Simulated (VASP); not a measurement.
# Zn26S27 (a cell with a defect) in VASP: single point with PBE

Aim: the single point of Zn26S27 (a cell with a defect) with PBE.

Program: VASP 6.6.1. These are calculated values, not measurements. Logs are shortened: lines on timing, memory, paths and dates and some standing lists are left out, and cuts for length are marked.

### 1 The cell of the first run

The cell holds a defect, 53 atoms: a = 11.548 Å, b = 11.548 Å, c = 11.548 Å, α = 60.00°, β = 60.00°, γ = 60.00°.

### 2 Single point, PBE

Contents of INCAR:

```
SYSTEM = Zn26S27
ALGO = Normal
EDIFF = 1E-6
ENCUT = 400
GGA = PE
GGA_COMPAT = .False.
ISIF = 2
ISMEAR = -1
LASPH = .True.
LCHARG = .False.
LREAL = Auto
LWAVE = .False.
NBANDS = 269
NELECT = 476.0
NELM = 120
PREC = Accurate
SIGMA = 0.01
```

Contents of KPOINTS:

```
Automatic mesh
0
Gamma
  1 1 1
  0.25 0.25 0.25
```

Contents of POSCAR:

```
Zn26S27
1.0
    0.0000000000      8.1654911300      8.1654911300
    8.1654911300      0.0000000000      8.1654911300
    8.1654911300      8.1654911300      0.0000000000
Zn S
26 27
Direct
   -0.0028710459      0.0030745854     -0.0033871202
   -0.0023625033      0.0035112401      0.3341563853
   -0.0568027070      0.0422730237      0.6712049420
    0.0036164389      0.3330764747     -0.0016950603
    0.0054587041      0.3355689151      0.3321965522
    0.0059808405      0.3346623561      0.6613157021
    0.0018357745      0.6727381014     -0.0065876013
    0.0010835845      0.6670816137      0.3325659114
    0.0024104490      0.6712291291      0.6651345784
    0.3312074506     -0.0008749627      0.0008769221
    0.3284921822     -0.0008659614      0.3423576066
    0.3279724951     -0.0008013602      0.6621436989
    0.3464934264      0.3300146871     -0.0055337761
    0.3376259867      0.3301648311      0.3333776201
    0.3485925041      0.3296164257      0.6624163708
    0.3351508754      0.6645123255     -0.0023247224
    0.3354400803      0.6644161280      0.3356038181
    0.3418524931      0.6758181978      0.6573374969
    0.6539898721      0.0043286435      0.0079400613
    0.6639179339     -0.0016318675      0.3350394920
    0.6533829276      0.0049652249      0.6650324412
    0.6650568733      0.3257586050     -0.0022269328
    0.6657818144      0.3256866559      0.3452989484
    0.6650111933      0.6627738508      0.0020139634
    0.6649270587      0.6604691517      0.3444764014
    0.6648545585      0.6596436043      0.6620705251
    0.2552471084      0.2505687616      0.2464613540
    0.2558107610      0.2505455541      0.5833102289
    0.2530757755      0.2497581551      0.9160752098
    0.2526677168      0.5828727169      0.2494623982
    0.2521198012      0.5842127466      0.5849101939
    0.2516731654      0.5845649605      0.9129994609
    0.2486879806      0.9163796005      0.2524199056
    0.2314250876      0.9238834970      0.5885020783
    0.2481433716      0.9163847441      0.9162724423
    0.5879913313      0.2482537753      0.2498470658
    0.5911783410      0.2469488323      0.5882559204
    0.5885588415      0.2461708632      0.9117078056
    0.5858482269      0.5796183505      0.2520142962
    0.5837727853      0.5746214680      0.5864450066
    0.5854903182      0.5793574354      0.9161224819
    0.5796215959      0.9124186018      0.2564422601
    0.5791144617      0.9120487527      0.5848887622
    0.5808649381      0.9129603329      0.9195905525
    0.9197850295      0.2530684887      0.2485028111
    0.9110687749      0.2746627195      0.5744237457
    0.9189363359      0.2526873726      0.9141690783
    0.9188018064      0.5890828761      0.2440247584
    0.9186119831      0.5883090097      0.5824693119
    0.9172863433      0.5850272107      0.9159174116
    0.9165214781      0.9189971406      0.2488811717
    0.9076130121      0.9222936967      0.5846434616
    0.9074113096      0.9237839929      0.9161398722
```

Potentials or basis: VASP PAW PBE potentials, release 64 (Zn, S).

Run with:

```bash
$ cat potpaw_PBE.64/Zn/POTCAR potpaw_PBE.64/S/POTCAR > POTCAR
$ mpirun -np 1 vasp_std > vasp.out
```

OUTCAR:

```text
SYSTEM = Zn26S27
   EDIFF = 1E-6
   ENCUT = 400
   GGA = PE
   ISIF = 2
   ISMEAR = -1
   LASPH = .True.
   LREAL = Auto
   NELECT = 476.0
   NELM = 120
   PREC = Accurate

 ion  position               nearest neighbor table
   1  0.997  0.003  0.997-  53 2.35  47 2.35  35 2.37  51 2.38
   2  0.998  0.004  0.334-  45 2.35  52 2.36  51 2.37  33 2.37
   3  0.943  0.042  0.671-  46 2.24  52 2.34  53 2.36  34 2.73
   4  0.004  0.333  0.998-  47 2.35  29 2.35  45 2.36  50 2.38
   5  0.005  0.336  0.332-  46 2.29  27 2.36  45 2.37  48 2.39
   6  0.006  0.335  0.661-  46 2.29  28 2.36  47 2.38  49 2.39
[... 33 lines left out ...]
  40  0.584  0.575  0.586-  26 2.28  25 2.28  18 2.29
  41  0.585  0.579  0.916-  24 2.35  16 2.36  22 2.39  26 2.40
  42  0.580  0.912  0.256-  19 2.35  20 2.35  11 2.37  25 2.38
  43  0.579  0.912  0.585-  21 2.33  20 2.36  12 2.37  26 2.38
  44  0.581  0.913  0.920-  10 2.35  24 2.36  19 2.39  21 2.40
  45  0.920  0.253  0.249-   2 2.35   4 2.36   5 2.37  23 2.40
  46  0.911  0.275  0.574-   3 2.24   6 2.29   5 2.29
  47  0.919  0.253  0.914-   4 2.35   1 2.35   6 2.38  22 2.40
  48  0.919  0.589  0.244-   8 2.35   7 2.36   5 2.39  25 2.40
  49  0.919  0.588  0.582-   9 2.35   8 2.36   6 2.39  26 2.40
  50  0.917  0.585  0.916-   7 2.36   9 2.36   4 2.38  24 2.38
  51  0.917  0.919  0.249-   2 2.37   8 2.38   1 2.38  20 2.38
  52  0.908  0.922  0.585-   3 2.34   2 2.36   9 2.37  21 2.40
  53  0.907  0.924  0.916-   1 2.35   3 2.36   7 2.37  19 2.39

  LATTYP: Found a face centered cubic cell.
 ALAT       =    16.3309822600

  Lattice vectors:

 A1 = (   0.0000000000,   8.1654911300,   8.1654911300)
 A2 = (   8.1654911300,   0.0000000000,   8.1654911300)
 A3 = (   8.1654911300,   8.1654911300,   0.0000000000)

Analysis of symmetry for initial positions (statically):
=====================================================================
 Subroutine PRICEL returns:
 Original cell was already a primitive cell.

 Routine SETGRP: Setting up the symmetry group for a
 face centered cubic supercell.

 Subroutine GETGRP returns: Found  1 space group operations
 (whereof  1 operations were pure point group operations)
 out of a pool of 48 trial point group operations.

The static configuration has the point symmetry C_1 .

Analysis of symmetry for dynamics (positions and initial velocities):
=====================================================================
 Subroutine PRICEL returns:
 Original cell was already a primitive cell.

 Routine SETGRP: Setting up the symmetry group for a
 face centered cubic supercell.

 Subroutine GETGRP returns: Found  1 space group operations
[... 191 lines left out ...]
   ISYM   =      2    0-nonsym 1-usesym 2-fastsym
   POTIM  = 0.5000    time-step for ionic-motion
   TEBEG  =    0.0;   TEEND  =   0.0 temperature during run
   PSTRESS=    0.0 pullay stress
   NELECT =     476.0000    total number of electrons
   NUPDOWN=      -1.0000    fix difference up-down
   EMIN   =  10.00;   EMAX   =-10.00  energy-range for DOS
   EFERMI =   0.00;   METHOD = LEGACY
   ISMEAR =    -1;   SIGMA  =   0.01  broadening in eV -4-tet -1-fermi 0-gaus
   EFERMI_NEDOS =   21; number of points for ismear=-14 and -15
   IALGO  =     38    algorithm
   IMIX   =      4    mixing-type and parameters
     AMIX     =   0.40;   BMIX     =  1.00
     AMIX_MAG =   1.60;   BMIX_MAG =  1.00
  volume/ion in A,a.u.               =      20.54       138.64
  Fermi-wavevector in a.u.,A,eV,Ry     =   1.242467  2.347922 21.003641  1.543724
  Thomas-Fermi vector in A             =   2.376820
   LORBIT       =      0    0 simple, 1 ext, 2 COOP (PROOUT), +10 PAW based schemes
   GGA     = PE    functional components
   LHFCALC =     F    Hartree Fock is set to
   AEXX    =    0.0000 exact exchange contribution
   IVDW    =     0    specifies the selected vdW correction
   LEPSILON=     F    determine dielectric tensor
   LRPA    =     F    only Hartree local field effects (RPA)
 non-spin polarized calculation
  energy-cutoff  :      400.00
  volume of cell :     1088.87
 maximum number of plane-waves:     19789
 NGX is ok and might be reduce to    80
   NGX = 37   NGY = 37   NGZ = 37

 number of electron     475.9999937 magnetization

 Free energy of the ion-electron system (eV)
  ---------------------------------------------------
  ext. energy  EPLUGINS =         0.00000000
  ---------------------------------------------------
  free energy    TOTEN  =      -173.18514510 eV

  energy without entropy =     -173.18514510  energy(sigma->0) =     -173.18514510

 E-fermi :   2.3075     XC(G=0):  -9.4629

 val. band max:        2.0723283638   @ k =   0.2500   0.2500   0.2500
 cond. band min:       4.3062137653   @ k =   0.2500   0.0000   0.0000
 fundamental gap:      2.2338854015
 Fermi energy:         2.3074869532

 k-point     1 :       0.2500    0.2500    0.2500
  band No.  band energies     occupation
      1     -11.1001      2.00000
      2     -10.7480      2.00000
      3     -10.5987      2.00000
      4     -10.5846      2.00000
      5     -10.5604      2.00000
      6     -10.4860      2.00000
[... 1001 lines left out ...]
    249       5.7169      0.00000
    250       5.7554      0.00000
 [bands above 250 left out]

------------------------ aborting loop because EDIFF is reached ----------------------------------------

  FORCE on cell =-STRESS in cart. coord.  units (eV):
  Direction    XX          YY          ZZ          XY          YZ          ZX
  --------------------------------------------------------------------------------------
  -------------------------------------------------------------------------------------
  Total       16.3388899     16.2467056     17.0731529      1.0566795      0.5480208      0.4552344
  in kB       24.0412032     23.9055623     25.1216049      1.5548087      0.8063633      0.6698364
  external PRESSURE =      24.3561235 kB  Pullay stress =       0.0000000 kB

 VOLUME and BASIS-vectors are now :
 -----------------------------------------------------------------------------
  energy-cutoff  :      400.00
  volume of cell :     1088.87
      direct lattice vectors                 reciprocal lattice vectors
     0.000000000  8.165491130  8.165491130    -0.061233304  0.061233304  0.061233304
     8.165491130  0.000000000  8.165491130     0.061233304 -0.061233304  0.061233304
     8.165491130  8.165491130  0.000000000     0.061233304  0.061233304 -0.061233304

 POSITION                                       TOTAL-FORCE (eV/Angst)
 -----------------------------------------------------------------------------------
      8.16294     16.27988      8.16715         0.038783      0.032839      0.035210
      2.75722     10.87475      8.17487         0.013376      0.017089      0.038331
      5.82590     13.18239      8.04685        -0.406930      0.532501      0.288241
     10.87138      8.18118      2.74926         0.034980      0.021730      0.014607
      5.45263      2.75712      2.78466         0.065580      0.058840     -0.009003
      8.13265      5.44880      2.78152        -0.025615     -0.035763     -0.019758
[... 45 lines left out ...]
     12.30488     12.18501     14.94209        -0.053343     -0.033527     -0.044786
     15.02388     14.89019     14.95261        -0.028227      0.037062     -0.041288
 -----------------------------------------------------------------------------------
    total drift:                                0.007699     -0.004890     -0.007068

  FREE ENERGIE OF THE ION-ELECTRON SYSTEM (eV)
  ---------------------------------------------------
  free  energy   TOTEN  =      -173.1851450969 eV

  energy  without entropy=     -173.1851450969  energy(sigma->0) =     -173.18514510
```

It took 29 min on 1 thread of Intel Xeon 6975P-C (Granite Rapids), shared host; peak memory 1.2 GiB.

Results:

```yaml
Free_energy: -173.1851 eV
Largest_force: 0.730 eV/Å
```

Forces in eV/Å, atoms in the order of the input:
```
Zn   0.039  0.033  0.035
Zn   0.013  0.017  0.038
Zn  -0.407  0.533  0.288
Zn   0.035  0.022  0.015
Zn   0.066  0.059 -0.009
Zn  -0.026 -0.036 -0.020
Zn   0.028  0.050  0.013
Zn   0.025  0.017  0.023
Zn   0.001  0.018  0.010
Zn   0.032  0.023  0.049
Zn   0.022  0.000  0.048
Zn   0.050  0.027  0.038
Zn   0.054  0.017  0.019
Zn   0.025  0.017  0.021
Zn   0.027  0.008  0.025
Zn   0.028  0.025  0.025
Zn   0.028  0.026  0.032
Zn   0.046  0.005  0.002
Zn   0.041 -0.011  0.054
Zn   0.030  0.014  0.030
Zn   0.080  0.011  0.085
Zn   0.029  0.011  0.001
Zn   0.049  0.020  0.016
Zn   0.038  0.019  0.043
Zn   0.030  0.011  0.043
Zn   0.036  0.011  0.029
S    0.003 -0.033 -0.045
S   -0.035 -0.059 -0.063
S   -0.028 -0.047 -0.034
S   -0.025 -0.029 -0.032
S   -0.048 -0.050 -0.055
S   -0.012 -0.017 -0.041
S   -0.038 -0.036 -0.024
S    0.045 -0.053 -0.048
S   -0.025 -0.017 -0.012
S   -0.029 -0.047 -0.030
S   -0.010 -0.077 -0.029
S    0.031 -0.050  0.055
S   -0.036 -0.041 -0.026
S    0.027  0.016 -0.003
S   -0.015 -0.025 -0.013
S   -0.021 -0.045 -0.003
S    0.005 -0.014 -0.005
S   -0.029 -0.039  0.000
S   -0.024 -0.047 -0.060
S    0.039 -0.070 -0.141
S   -0.014 -0.032 -0.040
S   -0.003 -0.020 -0.066
S   -0.037 -0.048 -0.068
S   -0.029 -0.034 -0.042
S   -0.027 -0.033 -0.042
S   -0.053 -0.034 -0.045
S   -0.028  0.037 -0.041
```

Levels at points of the mesh, in eV from the Fermi level:
```csv
k point,band 236,band 237,band 238,band 239,band 240,band 241
"(0.25, 0.25, 0.25)",-0.61,-0.30,-0.24,2.00,2.78,2.94
```

Caveat: the cell carries a net charge on a neutralising background, which shifts energy and pressure; the cell is charged against a uniform background, so pressure and absolute levels hang on convention.
